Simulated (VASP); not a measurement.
# GaN (Fm-3m) in VASP: single point with r2SCAN

Aim: the single point of GaN with r2SCAN.

Everything below comes from runs of VASP 6.6.1. Logs are shortened: lines on timing, memory, paths and dates and some standing lists are left out, and cuts for length are marked.

## (1) The cell of the first run

It takes space group Fm-3m (No. 225, cubic). Conventional cell: a = 4.160 Å, b = 4.160 Å, c = 4.160 Å, α = 90.00°, β = 90.00°, γ = 90.00°. Ga (site symmetry m-3m) has 6 N at 2.08 Å within 2.8 Å. Within 2.8 Å of N (site symmetry m-3m) lie 6 Ga at 2.08 Å.

## (2) Single point, r2SCAN (9.00 Å³/atom)

Input file POSCAR:

```
GaN
1.0
    0.0000000000      2.0799647958      2.0799647958
    2.0799647958      0.0000000000      2.0799647958
    2.0799647958      2.0799647958      0.0000000000
Ga N
1 1
Direct
    0.5000000000      0.5000000000      0.5000000000
    0.0000000000      0.0000000000      0.0000000000
```

Input file INCAR.step1:

```
ALGO = Normal
EDIFF = 1E-5
ENCUT = 1460
GGA = PE
GGA_COMPAT = F
ISMEAR = 0
LASPH = T
LCHARG = F
LREAL = F
LWAVE = T
NBANDS = 16
NELM = 120
PREC = Accurate
SIGMA = 0.05
```

Input file INCAR.step2:

```
ALGO = Normal
EDIFF = 1E-6
ENCUT = 1460
GGA_COMPAT = F
ISIF = 2
ISMEAR = 0
ISTART = 1
LASPH = T
LCHARG = F
LMIXTAU = T
LREAL = F
LWAVE = F
METAGGA = R2SCAN
NBANDS = 16
NELM = 120
PREC = Accurate
SIGMA = 0.05
```

Input file KPOINTS:

```
k-points
0
Gamma
  10 10 10
```

Potentials or basis: VASP PAW PBE potentials, release 64 (Ga_d, N_h).

Started as:

```console
$ cat potpaw_PBE.64/Ga_d/POTCAR potpaw_PBE.64/N_h/POTCAR > POTCAR
$ cp INCAR.step1 INCAR
$ mpirun -np 1 vasp_std > vasp.out
$ cp INCAR.step2 INCAR
$ mpirun -np 1 vasp_std > vasp.out
```

OUTCAR:

```text
EDIFF = 1E-6
   ENCUT = 1460
   ISIF = 2
   ISMEAR = 0
   ISTART = 1
   LASPH = T
   LREAL = F
   METAGGA = R2SCAN
   NELM = 120
   PREC = Accurate

 ion  position               nearest neighbor table
   1  0.500  0.500  0.500-   2 2.08   2 2.08   2 2.08   2 2.08   2 2.08   2 2.08
   2  0.000  0.000  0.000-   1 2.08   1 2.08   1 2.08   1 2.08   1 2.08   1 2.08

  LATTYP: Found a face centered cubic cell.
 ALAT       =     4.1599295916

  Lattice vectors:

 A1 = (   0.0000000000,   2.0799647958,   2.0799647958)
 A2 = (   2.0799647958,   0.0000000000,   2.0799647958)
 A3 = (   2.0799647958,   2.0799647958,   0.0000000000)

Analysis of symmetry for initial positions (statically):
=====================================================================
 Subroutine PRICEL returns:
 Original cell was already a primitive cell.

 Routine SETGRP: Setting up the symmetry group for a
 face centered cubic supercell.

 Subroutine GETGRP returns: Found 48 space group operations
 (whereof 48 operations were pure point group operations)
 out of a pool of 48 trial point group operations.

The static configuration has the point symmetry O_h .

Analysis of symmetry for dynamics (positions and initial velocities):
=====================================================================
 Subroutine PRICEL returns:
 Original cell was already a primitive cell.

 Routine SETGRP: Setting up the symmetry group for a
 face centered cubic supercell.

 Subroutine GETGRP returns: Found 48 space group operations
 (whereof 48 operations were pure point group operations)
 out of a pool of 48 trial point group operations.

The dynamic configuration has the point symmetry O_h .

 Subroutine INISYM returns: Found 48 space group operations
 (whereof 48 operations are pure point group operations),
 and found     1 'primitive' translations

----------------------------------------------------------------------------------------

                                     Primitive cell

  volume of cell :      17.9969

  direct lattice vectors                    reciprocal lattice vectors
     0.000000000  2.079964796  2.079964796    -0.240388684  0.240388684  0.240388684
     2.079964796  0.000000000  2.079964796     0.240388684 -0.240388684  0.240388684
     2.079964796  2.079964796  0.000000000     0.240388684  0.240388684 -0.240388684

  length of vectors
     2.941514423  2.941514423  2.941514423     0.416365414  0.416365414  0.416365414

  position of ions in fractional coordinates (direct lattice)
     0.500000000  0.500000000  0.500000000
     0.000000000  0.000000000  0.000000000

  ion indices of the primitive-cell ions
   primitive index   ion index
                 1           1
                 2           2

----------------------------------------------------------------------------------------

 KPOINTS: k-points

Automatic generation of k-mesh.
 Grid dimensions read from file:
 generate k-points for:   10   10   10

 Generating k-lattice:

  Cartesian coordinates                     Fractional coordinates (reciprocal lattice)
    -0.024038868  0.024038868  0.024038868     0.100000000  0.000000000  0.000000000
     0.024038868 -0.024038868  0.024038868     0.000000000  0.100000000  0.000000000
     0.024038868  0.024038868 -0.024038868     0.000000000  0.000000000  0.100000000

  Length of vectors
     0.041636541  0.041636541  0.041636541

  Shift w.r.t. Gamma in fractional coordinates (k-lattice)
     0.000000000  0.000000000  0.000000000

 Subroutine IBZKPT returns following result:
 ===========================================

 Found     47 irreducible k-points:

 Following reciprocal coordinates:
            Coordinates               Weight
  0.000000  0.000000  0.000000      1.000000
  0.100000  0.000000  0.000000      8.000000
  0.200000  0.000000  0.000000      8.000000
  0.300000  0.000000  0.000000      8.000000
  0.400000  0.000000  0.000000      8.000000
  0.500000  0.000000  0.000000      4.000000
[... 16 lines left out ...]
  0.300000  0.300000  0.000000      6.000000
  0.400000  0.300000  0.000000     24.000000
 [... further k-points ...]
   k-points           NKPTS =     47   k-points in BZ     NKDIM =     47   number of bands    NBANDS=     16
   number of dos      NEDOS =    301   number of ions     NIONS =      2
   total plane-waves  NPLWV =  64000
   dimension x,y,z NGX =    40 NGY =   40 NGZ =   40
   dimension x,y,z NGXF=    80 NGYF=   80 NGZF=   80
   ions per type =               1   1
   NGX,Y,Z   is equivalent  to a cutoff of  22.61, 22.61, 22.61 a.u.
   NGXF,Y,Z  is equivalent  to a cutoff of  45.21, 45.21, 45.21 a.u.
 SYSTEM =  unknown system
   PREC   = accura    normal or accurate (medium, high low for compatibility)
   ISTART =      1    job   : 0-new  1-cont  2-samecut
   ICHARG =      0    charge: 1-file 2-atom 10-const
   ISPIN  =      1    spin polarized calculation?
   LNONCOLLINEAR =      F non collinear calculations
   LSORBIT =      F    spin-orbit coupling
   LASPH  =      T    aspherical Exc in radial PAW
   ENCUT  = 1460.0 eV 107.31 Ry   10.36 a.u.   9.16  9.16  9.16*2*pi/ulx,y,z
   NELM   =    120;   NELMIN=  2; NELMDL=  0     # of ELM steps
   EDIFF  = 0.1E-05   stopping-criterion for ELM
   LREAL  =      F    real-space projection
   EDIFFG = 0.1E-04   stopping-criterion for IOM
   NSW    =      0    number of steps for IOM
   IBRION =     -1    ionic relax: 0-MD 1-quasi-New 2-CG
   NFREE  =      0    steps in history (QN), initial steepest desc. (CG)
   ISIF   =      2    stress and relaxation
   ISYM   =      2    0-nonsym 1-usesym 2-fastsym
   POTIM  = 0.5000    time-step for ionic-motion
   TEBEG  =    0.0;   TEEND  =   0.0 temperature during run
   PSTRESS=    0.0 pullay stress
   NELECT =      18.0000    total number of electrons
   NUPDOWN=      -1.0000    fix difference up-down
   EMIN   =  10.00;   EMAX   =-10.00  energy-range for DOS
   EFERMI =   0.00;   METHOD = LEGACY
   ISMEAR =     0;   SIGMA  =   0.05  broadening in eV -4-tet -1-fermi 0-gaus
   EFERMI_NEDOS =   21; number of points for ismear=-14 and -15
   IALGO  =     38    algorithm
   IMIX   =      4    mixing-type and parameters
     AMIX     =   0.40;   BMIX     =  1.00
     AMIX_MAG =   1.60;   BMIX_MAG =  1.00
  volume/ion in A,a.u.               =       9.00        60.72
  Fermi-wavevector in a.u.,A,eV,Ry     =   1.637192  3.093845 36.469036  2.680398
  Thomas-Fermi vector in A             =   2.728373
   LORBIT       =      0    0 simple, 1 ext, 2 COOP (PROOUT), +10 PAW based schemes
   METAGGA = R2SCAN    functional components
   LHFCALC =     F    Hartree Fock is set to
   AEXX    =    0.0000 exact exchange contribution
   IVDW    =     0    specifies the selected vdW correction
   LEPSILON=     F    determine dielectric tensor
   LRPA    =     F    only Hartree local field effects (RPA)
 non-spin polarized calculation
 Gauss-broadening in eV      SIGMA  =   0.05
  energy-cutoff  :     1460.00
  volume of cell :       18.00
 maximum number of plane-waves:      2301
 NGX is ok and might be reduce to    40

 number of electron      18.0000001 magnetization

 Free energy of the ion-electron system (eV)
  ---------------------------------------------------
  ext. energy  EPLUGINS =         0.00000000
  ---------------------------------------------------
  free energy    TOTEN  =       -20.94877056 eV

  energy without entropy =      -20.94877056  energy(sigma->0) =      -20.94877056

 E-fermi :   8.8565     XC(G=0): -14.4757

 val. band max:        8.6160173249   @ k =  -0.2000   0.2000   0.0000
 cond. band min:      10.0784721785   @ k =   0.5000   0.5000   0.0000
 fundamental gap:      1.4624548536
 Fermi energy:         8.8565252930

 k-point     1 :       0.0000    0.0000    0.0000
  band No.  band energies     occupation
      1      -9.9155      2.00000
      2      -5.7172      2.00000
      3      -5.7172      2.00000
      4      -5.7172      2.00000
      5      -5.6390      2.00000
      6      -5.6390      2.00000
[... 8 lines left out ...]
     15      26.3069      0.00000
     16      26.3069      0.00000

 k-point     2 :       0.1000    0.0000    0.0000
  band No.  band energies     occupation
      1      -9.7096      2.00000
      2      -5.7268      2.00000
      3      -5.7095      2.00000
      4      -5.7095      2.00000
      5      -5.6529      2.00000
      6      -5.6529      2.00000
[... 8 lines left out ...]
     15      26.0004      0.00000
     16      26.0354      0.00000

 k-point     3 :       0.2000    0.0000    0.0000
  band No.  band energies     occupation
      1      -9.1133      2.00000
      2      -5.7586      2.00000
      3      -5.7586      2.00000
      4      -5.7539      2.00000
      5      -5.6190      2.00000
      6      -5.6190      2.00000
[... 8 lines left out ...]
     15      26.9447      0.00000
     16      26.9447      0.00000

 k-point     4 :       0.3000    0.0000    0.0000
  band No.  band energies     occupation
      1      -8.2072      2.00000
      2      -5.8448      2.00000
      3      -5.8448      2.00000
      4      -5.7977      2.00000
      5      -5.5496      2.00000
      6      -5.5496      2.00000
[... 8 lines left out ...]
     15      28.8699      0.00000
     16      28.8699      0.00000
[... 324 lines left out ...]
 k-point    22 :      -0.2000    0.2000    0.0000
  band No.  band energies     occupation
      1      -8.0591      2.00000
      2      -5.8457      2.00000
      3      -5.8350      2.00000
      4      -5.7635      2.00000
      5      -5.5970      2.00000
      6      -5.3486      2.00000
[... 8 lines left out ...]
     15      29.3418      0.00000
     16      31.3847      0.00000

 k-point    23 :       0.3000    0.3000    0.0000
  band No.  band energies     occupation
      1      -8.2498      2.00000
      2      -5.8487      2.00000
      3      -5.5581      2.00000
      4      -5.5315      2.00000
      5      -5.5315      2.00000
      6      -5.2707      2.00000
[... 8 lines left out ...]
     15      34.1480      0.00000
     16      36.3285      0.00000

 k-point    24 :       0.4000    0.3000    0.0000
  band No.  band energies     occupation
      1      -8.0038      2.00000
      2      -5.8651      2.00000
      3      -5.5946      2.00000
      4      -5.5207      2.00000
      5      -5.4616      2.00000
      6      -4.6386      2.00000
[... 8 lines left out ...]
     15      35.1059      0.00000
     16      36.8899      0.00000

 [... further k-points ...]

------------------------ aborting loop because EDIFF is reached ----------------------------------------

  FORCE on cell =-STRESS in cart. coord.  units (eV):
  Direction    XX          YY          ZZ          XY          YZ          ZX
  --------------------------------------------------------------------------------------
  -------------------------------------------------------------------------------------
  Total        1.3703226      1.3703226      1.3703226     -0.0000000      0.0000000     -0.0000000
  in kB      121.9931515    121.9931515    121.9931515     -0.0000000      0.0000000     -0.0000000
  external PRESSURE =     121.9931515 kB  Pullay stress =       0.0000000 kB

 VOLUME and BASIS-vectors are now :
 -----------------------------------------------------------------------------
  energy-cutoff  :     1460.00
  volume of cell :       18.00
      direct lattice vectors                 reciprocal lattice vectors
     0.000000000  2.079964796  2.079964796    -0.240388684  0.240388684  0.240388684
     2.079964796  0.000000000  2.079964796     0.240388684 -0.240388684  0.240388684
     2.079964796  2.079964796  0.000000000     0.240388684  0.240388684 -0.240388684

 POSITION                                       TOTAL-FORCE (eV/Angst)
 -----------------------------------------------------------------------------------
      2.07996      2.07996      2.07996        -0.000000      0.000000      0.000000
      0.00000      0.00000      0.00000         0.000000      0.000000     -0.000000
 -----------------------------------------------------------------------------------
    total drift:                               -0.000000     -0.000000      0.000000

  FREE ENERGIE OF THE ION-ELECTRON SYSTEM (eV)
  ---------------------------------------------------
  free  energy   TOTEN  =       -20.9487705615 eV

  energy  without entropy=      -20.9487705615  energy(sigma->0) =      -20.94877056
```

It took 3.7 min on 1 thread of AMD EPYC 7R13 (Zen 3), shared host; peak memory 0.28 GiB.

What came out:

```yaml
Free_energy: -20.9488 eV
Pressure: 12.2 GPa
Band_gap_on_the_k_mesh: 1.46 eV (least direct gap 3.96 eV)
```

Levels at points of the mesh, in eV from the valence-band top:
```
           k point  band 7  band 8  band 9  band 10  band 11  band 12
(0.00, 0.00, 0.00)   -0.55   -0.55   -0.55     3.41    15.77    15.77
(0.50, 0.00, 0.00)   -8.58   -0.15   -0.15     5.62    10.14    10.14
(0.50, 0.50, 0.00)   -7.58   -3.28   -3.28     1.46     8.59    13.59
```

Caveat: the cell stands under pressure; the PAW data sets were made with another functional, which shifts forces and pressure a little. r2SCAN opens gaps a little over a GGA but as a rule still falls short of measured ones.
